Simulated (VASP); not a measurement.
Here is a VASP 6.6.1 calculation.

The input INCAR:

```
SYSTEM = LuSiN2
PREC     = Accurate       ! precision mode
ENCUT    = 520            ! plane-wave cutoff, eV
EDIFF    = 1E-6           ! SCF threshold, eV
ISMEAR   = 0              ! smearing method
SIGMA    = 0.1            ! smearing width, eV
LREAL    = .False.        ! projectors in reciprocal space
LASPH    = .True.         ! aspherical terms in the spheres
NELM     = 60             ! most SCF steps
ALGO     = Normal         ! electronic algorithm
ISIF     = 2              ! what is computed and relaxed
LWAVE    = .False.        ! write WAVECAR
LCHARG   = .True.         ! write CHGCAR
GGA      = PE             ! functional
LELF     = .True.         ! ELF
LVHAR    = .True.       
NBANDS   = 28             ! bands
```

The input KPOINTS:

```
Automatic mesh
0
Gamma
  18 18 8
  0 0 0
```

The input POSCAR:

```
LuSiN2
1.0
    2.9318459461      0.0000000000      0.0000000000
   -1.4659229731      2.5390530693      0.0000000000
    0.0000000000      0.0000000000      5.5247682314
Lu Si N
1 1 2
Direct
    0.0000000000      0.0000000000      0.5000000000
    0.0000000000      0.0000000000      0.0000000000
    0.6666666667      0.3333333333      0.1839900685
    0.3333333333      0.6666666667      0.8160099315
```

Potentials or basis: VASP PAW PBE potentials, release 64 (Lu, Si, N).

Run with:

```sh
$ cat potpaw_PBE.64/Lu/POTCAR potpaw_PBE.64/Si/POTCAR potpaw_PBE.64/N/POTCAR > POTCAR
$ mpirun -np 1 vasp_std > vasp.out
```

Task: Predict the pressure.

Result: 0.8 GPa.

Task: Predict the band gap on the k mesh.

Result: Zero (an odd number of electrons rules out a gap without spin polarisation).

Task: Predict the largest force.

Result: 0.042 eV/Å.

Forces in eV/Å, atoms in the order of the input:
```
Lu   0.000  0.000  0.000
Si   0.000  0.000  0.000
N    0.000  0.000 -0.042
N    0.000  0.000  0.042
```

Caveat: spin-orbit coupling is left out, which moves the levels of the heavy elements; an odd number of electrons without spin polarisation forces a metal; a magnetic or distorted state may lie lower.

Run time: the PBE single point behind this (4 atoms in its input) took 1.8 min (wall time) on one MPI rank of Intel Xeon 6975P-C (Granite Rapids). The host was shared with other jobs, which can slow a run.
